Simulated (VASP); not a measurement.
# Mg3PtN (Pm-3m) in VASP: relaxation of cell and atoms with PBE+D4

Aim: the relaxation of cell and atoms of Mg3PtN with PBE+D4.

All numbers are computed with VASP 6.6.1; they aren't measurements. Logs are shortened: lines on timing, memory, paths and dates and some standing lists are left out, and cuts for length are marked.

## Step 1: The cell of the first run

The structure is cubic, space group Pm-3m (No. 221). The conventional cell has a = 4.164 Å, b = 4.164 Å, c = 4.164 Å, α = 90.00°, β = 90.00°, γ = 90.00°. Within 3.9 Å of Pt (site symmetry m-3m) lie 12 Mg at 2.94 Å and 8 N at 3.61 Å. Within 2.8 Å of Mg (site symmetry 4/mmm) lie 2 N at 2.08 Å. Within 2.8 Å of N (site symmetry m-3m) lie 6 Mg at 2.08 Å.

## Step 2: Relaxation of cell and atoms, PBE+D4

Contents of INCAR:

```
ALGO = Normal ; EDIFF = 1E-7
EDIFFG = -0.05 ; ENCUT = 600
GGA = PE ; GGA_COMPAT = F
IBRION = 2 ; ISIF = 3
ISMEAR = -1 ; IVDW = 13
LASPH = T ; LCHARG = F
LREAL = F ; LWAVE = F
NELM = 120 ; NELMIN = 4
NSW = 60 ; PREC = Accurate
SIGMA = 0.1
```

Contents of KPOINTS:

```
k-points
0
Gamma
  4 4 4
```

Contents of POSCAR:

```
Mg3PtN
1.0
    4.1635920000      0.0000000000      0.0000000000
    0.0000000000      4.1635920000      0.0000000000
    0.0000000000      0.0000000000      4.1635920000
Pt Mg N
1 3 1
Direct
    0.0000000000      0.0000000000      0.0000000000
    0.0000000000      0.5000000000      0.5000000000
    0.5000000000      0.0000000000      0.5000000000
    0.5000000000      0.5000000000      0.0000000000
    0.5000000000      0.5000000000      0.5000000000
```

Potentials or basis: VASP PAW PBE potentials, release 64 (Pt, Mg, N).

Launch:

```bash
$ cat potpaw_PBE.64/Pt/POTCAR potpaw_PBE.64/Mg/POTCAR potpaw_PBE.64/N/POTCAR > POTCAR
$ mpirun -np 1 vasp_std > vasp.out
```

OUTCAR:

```text
EDIFF = 1E-7
   EDIFFG = -0.05
   ENCUT = 600
   GGA = PE
   IBRION = 2
   ISIF = 3
   ISMEAR = -1
   IVDW = 13
   LASPH = T
   LREAL = F
   NELM = 120
   NELMIN = 4
   NSW = 60
   PREC = Accurate

 ion  position               nearest neighbor table
   1  0.000  0.000  0.000-   2 2.94   3 2.94   4 2.94   2 2.94   3 2.94   2 2.94   4 2.94   2 2.94
                             3 2.94   4 2.94   3 2.94   4 2.94
   2  0.000  0.500  0.500-   5 2.08   5 2.08   4 2.94   1 2.94   1 2.94   4 2.94   1 2.94   3 2.94
                             1 2.94   3 2.94   4 2.94   3 2.94   4 2.94   3 2.94
   3  0.500  0.000  0.500-   5 2.08   5 2.08   4 2.94   1 2.94   1 2.94   4 2.94   2 2.94   4 2.94
                             2 2.94   4 2.94   1 2.94   2 2.94   1 2.94   2 2.94
   4  0.500  0.500  0.000-   5 2.08   5 2.08   3 2.94   1 2.94   2 2.94   3 2.94   2 2.94   1 2.94
                             3 2.94   3 2.94   1 2.94   2 2.94   2 2.94   1 2.94
   5  0.500  0.500  0.500-   2 2.08   3 2.08   4 2.08   4 2.08   3 2.08   2 2.08

  LATTYP: Found a simple cubic cell.
 ALAT       =     4.1635920000

  Lattice vectors:

 A1 = (   4.1635920000,   0.0000000000,   0.0000000000)
 A2 = (   0.0000000000,   4.1635920000,   0.0000000000)
 A3 = (   0.0000000000,   0.0000000000,   4.1635920000)

Analysis of symmetry for initial positions (statically):
=====================================================================
 Subroutine PRICEL returns:
 Original cell was already a primitive cell.

 Routine SETGRP: Setting up the symmetry group for a
 simple cubic supercell.

 Subroutine GETGRP returns: Found 48 space group operations
 (whereof 48 operations were pure point group operations)
 out of a pool of 48 trial point group operations.

The static configuration has the point symmetry O_h .

Analysis of symmetry for dynamics (positions and initial velocities):
=====================================================================
 Subroutine PRICEL returns:
 Original cell was already a primitive cell.

 Routine SETGRP: Setting up the symmetry group for a
 simple cubic supercell.

 Subroutine GETGRP returns: Found 48 space group operations
 (whereof 48 operations were pure point group operations)
 out of a pool of 48 trial point group operations.

The dynamic configuration has the point symmetry O_h .

 Subroutine INISYM returns: Found 48 space group operations
 (whereof 48 operations are pure point group operations),
 and found     1 'primitive' translations

----------------------------------------------------------------------------------------

                                     Primitive cell

  volume of cell :      72.1779

  direct lattice vectors                    reciprocal lattice vectors
     4.163592000  0.000000000  0.000000000     0.240177232  0.000000000  0.000000000
     0.000000000  4.163592000  0.000000000     0.000000000  0.240177232  0.000000000
     0.000000000  0.000000000  4.163592000     0.000000000  0.000000000  0.240177232

  length of vectors
     4.163592000  4.163592000  4.163592000     0.240177232  0.240177232  0.240177232

  position of ions in fractional coordinates (direct lattice)
     0.000000000  0.000000000  0.000000000
     0.000000000  0.500000000  0.500000000
     0.500000000  0.000000000  0.500000000
     0.500000000  0.500000000  0.000000000
     0.500000000  0.500000000  0.500000000

  ion indices of the primitive-cell ions
   primitive index   ion index
                 1           1
                 2           2
                 3           3
                 4           4
                 5           5

----------------------------------------------------------------------------------------

 KPOINTS: k-points

Automatic generation of k-mesh.
 Grid dimensions read from file:
 generate k-points for:    4    4    4

 Generating k-lattice:

  Cartesian coordinates                     Fractional coordinates (reciprocal lattice)
     0.060044308  0.000000000  0.000000000     0.250000000  0.000000000  0.000000000
     0.000000000  0.060044308  0.000000000     0.000000000  0.250000000  0.000000000
     0.000000000  0.000000000  0.060044308     0.000000000  0.000000000  0.250000000

  Length of vectors
     0.060044308  0.060044308  0.060044308

  Shift w.r.t. Gamma in fractional coordinates (k-lattice)
     0.000000000  0.000000000  0.000000000

 Subroutine IBZKPT returns following result:
 ===========================================

 Found     10 irreducible k-points:

 Following reciprocal coordinates:
            Coordinates               Weight
  0.000000  0.000000  0.000000      1.000000
  0.250000  0.000000  0.000000      6.000000
  0.500000  0.000000  0.000000      3.000000
  0.250000  0.250000  0.000000     12.000000
  0.500000  0.250000  0.000000     12.000000
  0.500000  0.500000  0.000000      3.000000
  0.250000  0.250000  0.250000      8.000000
  0.500000  0.250000  0.250000     12.000000
  0.500000  0.500000  0.250000      6.000000
  0.500000  0.500000  0.500000      1.000000
   k-points           NKPTS =     10   k-points in BZ     NKDIM =     10   number of bands    NBANDS=     14
   number of dos      NEDOS =    301   number of ions     NIONS =      5
   total plane-waves  NPLWV =  46656
   dimension x,y,z NGX =    36 NGY =   36 NGZ =   36
   dimension x,y,z NGXF=    72 NGYF=   72 NGZF=   72
   ions per type =               1   3   1
   NGX,Y,Z   is equivalent  to a cutoff of  14.37, 14.37, 14.37 a.u.
   NGXF,Y,Z  is equivalent  to a cutoff of  28.75, 28.75, 28.75 a.u.
 SYSTEM =  unknown system
   PREC   = accura    normal or accurate (medium, high low for compatibility)
   ISTART =      0    job   : 0-new  1-cont  2-samecut
   ICHARG =      2    charge: 1-file 2-atom 10-const
   ISPIN  =      1    spin polarized calculation?
   LNONCOLLINEAR =      F non collinear calculations
   LSORBIT =      F    spin-orbit coupling
   LASPH  =      T    aspherical Exc in radial PAW
   ENCUT  =  600.0 eV  44.10 Ry    6.64 a.u.   8.32  8.32  8.32*2*pi/ulx,y,z
   NELM   =    120;   NELMIN=  4; NELMDL= -5     # of ELM steps
   EDIFF  = 0.1E-06   stopping-criterion for ELM
   LREAL  =      F    real-space projection
   EDIFFG = -.5E-01   stopping-criterion for IOM
   NSW    =     60    number of steps for IOM
   IBRION =      2    ionic relax: 0-MD 1-quasi-New 2-CG
   NFREE  =      1    steps in history (QN), initial steepest desc. (CG)
   ISIF   =      3    stress and relaxation
   ISYM   =      2    0-nonsym 1-usesym 2-fastsym
   POTIM  = 0.5000    time-step for ionic-motion
   TEBEG  =    0.0;   TEEND  =   0.0 temperature during run
   PSTRESS=    0.0 pullay stress
   NELECT =      21.0000    total number of electrons
   NUPDOWN=      -1.0000    fix difference up-down
   EMIN   =  10.00;   EMAX   =-10.00  energy-range for DOS
   EFERMI =   0.00;   METHOD = LEGACY
   ISMEAR =    -1;   SIGMA  =   0.10  broadening in eV -4-tet -1-fermi 0-gaus
   EFERMI_NEDOS =   21; number of points for ismear=-14 and -15
   IALGO  =     38    algorithm
   IMIX   =      4    mixing-type and parameters
     AMIX     =   0.40;   BMIX     =  1.00
     AMIX_MAG =   1.60;   BMIX_MAG =  1.00
  volume/ion in A,a.u.               =      14.44        97.42
  Fermi-wavevector in a.u.,A,eV,Ry     =   1.084792  2.049959 16.010975  1.176773
  Thomas-Fermi vector in A             =   2.220890
   LORBIT       =      0    0 simple, 1 ext, 2 COOP (PROOUT), +10 PAW based schemes
   GGA     = PE    functional components
   LHFCALC =     F    Hartree Fock is set to
   AEXX    =    0.0000 exact exchange contribution
   IVDW    =    13    specifies the selected vdW correction
   LEPSILON=     F    determine dielectric tensor
   LRPA    =     F    only Hartree local field effects (RPA)
 conjugate gradient relaxation of ions
 non-spin polarized calculation
  energy-cutoff  :      600.00
  volume of cell :       72.18
 maximum number of plane-waves:      2469
 NGX is ok and might be reduce to    36

 number of electron      21.0000001 magnetization

 Free energy of the ion-electron system (eV)
  ---------------------------------------------------
  ext. energy  EPLUGINS =         0.00000000
  ---------------------------------------------------
  free energy    TOTEN  =       -22.31889556 eV

  energy without entropy =      -22.26966952  energy(sigma->0) =      -22.29428254

 E-fermi :   5.3411     XC(G=0): -10.5196

 val. band max:        5.1550185812   @ k =   0.5000   0.2500   0.2500
 cond. band min:       5.3948819220   @ k =   0.5000   0.5000   0.2500
 fundamental gap:      0.2398633408
 Fermi energy:         5.3410997724

 k-point     1 :       0.0000    0.0000    0.0000
  band No.  band energies     occupation
      1      -8.8858      2.00000
      2      -0.5206      2.00000
      3       1.8897      2.00000
      4       1.8897      2.00000
      5       1.8897      2.00000
      6       1.9918      2.00000
      7       1.9918      2.00000
      8       2.9681      2.00000
      9       2.9681      2.00000
     10       2.9681      2.00000
     11       9.1720      0.00000
     12       9.1720      0.00000
     13       9.1720      0.00000
     14      10.3599      0.00000

 k-point     2 :       0.2500    0.0000    0.0000
  band No.  band energies     occupation
      1      -8.7781      2.00000
      2      -0.8619      2.00000
      3       1.6884      2.00000
      4       1.6884      2.00000
      5       1.8377      2.00000
      6       2.0781      2.00000
      7       2.9074      2.00000
      8       2.9996      2.00000
      9       3.2783      2.00000
     10       3.2783      2.00000
[... 124 lines left out ...]
 k-point    10 :       0.5000    0.5000    0.5000
  band No.  band energies     occupation
      1      -8.3391      2.00000
      2       0.3987      2.00000
      3       0.3987      2.00000
      4       0.3987      2.00000
      5       3.4245      2.00000
      6       3.4245      2.00000
      7       3.5993      2.00000
      8       3.6207      2.00000
      9       3.6207      2.00000
     10       3.6207      2.00000
     11       4.3059      1.99994
     12       4.3059      1.99994
     13       4.3059      1.99994
     14      11.9671      0.00000

------------------------ aborting loop because EDIFF is reached ----------------------------------------

  DFT-D4 for vdW energy calculation

  Edisp (eV):   -1.15907

  FORCE on cell =-STRESS in cart. coord.  units (eV):
  Direction    XX          YY          ZZ          XY          YZ          ZX
  --------------------------------------------------------------------------------------
  -------------------------------------------------------------------------------------
  Total      -0.06412    -0.06412    -0.06412     0.00000     0.00000    -0.00000
  in kB      -1.42329    -1.42329    -1.42329     0.00000     0.00000    -0.00000
  external pressure =       -1.42 kB  Pullay stress =        0.00 kB

 VOLUME and BASIS-vectors are now :
 -----------------------------------------------------------------------------
  energy-cutoff  :      600.00
  volume of cell :       72.18
      direct lattice vectors                 reciprocal lattice vectors
     4.163592000  0.000000000  0.000000000     0.240177232  0.000000000  0.000000000
     0.000000000  4.163592000  0.000000000     0.000000000  0.240177232  0.000000000
     0.000000000  0.000000000  4.163592000     0.000000000  0.000000000  0.240177232

 POSITION                                       TOTAL-FORCE (eV/Angst)
 -----------------------------------------------------------------------------------
      0.00000      0.00000      0.00000         0.000000      0.000000      0.000000
      0.00000      2.08180      2.08180         0.000000      0.000000      0.000000
      2.08180      0.00000      2.08180         0.000000      0.000000      0.000000
      2.08180      2.08180      0.00000         0.000000      0.000000      0.000000
      2.08180      2.08180      2.08180         0.000000      0.000000      0.000000
 -----------------------------------------------------------------------------------
    total drift:                                0.000000      0.000000      0.000000

  FREE ENERGIE OF THE ION-ELECTRON SYSTEM (eV)
  ---------------------------------------------------
  free  energy   TOTEN  =       -23.4779687629 eV

  energy  without entropy=      -23.4287427262  energy(sigma->0) =      -23.45335574

 reached required accuracy - stopping structural energy minimisation
```

It used 29 s of CPU time on 1 thread of Intel Xeon 8481C (shared host).

Results:

```
Free energy                : -23.4780 eV
Pressure after relaxing    : -0.1 GPa
Band gap on the k mesh     : zero (an odd number of electrons rules out a gap without spin polarisation)
Dispersion energy per atom : -0.232 eV
```

Final structure:
```
CELL_PARAMETERS angstrom
4.16359 0.00000 0.00000
0.00000 4.16359 0.00000
0.00000 0.00000 4.16359
ATOMIC_POSITIONS crystal
Pt 0.00000 0.00000 0.00000
Mg 0.00000 0.50000 0.50000
Mg 0.50000 0.00000 0.50000
Mg 0.50000 0.50000 0.00000
N 0.50000 0.50000 0.50000
```

Levels at points of the mesh, in eV from the Fermi level:
```
           k point  band 6  band 7  band 8  band 9  band 10  band 11  band 12  band 13  band 14
(0.00, 0.00, 0.00)   -3.35   -3.35   -2.37   -2.37    -2.37     3.83     3.83     3.83     5.02
(0.50, 0.00, 0.00)   -2.31   -2.11   -2.08   -1.77    -1.77    -1.22     2.76     2.76     5.42
(0.50, 0.50, 0.00)   -3.06   -2.69   -2.69   -1.92    -1.91     0.84     0.84     4.51     5.20
(0.50, 0.50, 0.50)   -1.92   -1.74   -1.72   -1.72    -1.72    -1.04    -1.04    -1.04     6.63
```

Caveat: the k points lie up to 0.38 Å⁻¹ apart in the final cell, too coarse for converged energies and pressures of a metal; the relaxation stopped at its first step, so nothing moved; spin-orbit coupling is left out, which moves the levels of the heavy elements.

The gap in the log of VASP goes by the Fermi energy; the results here count the filled bands.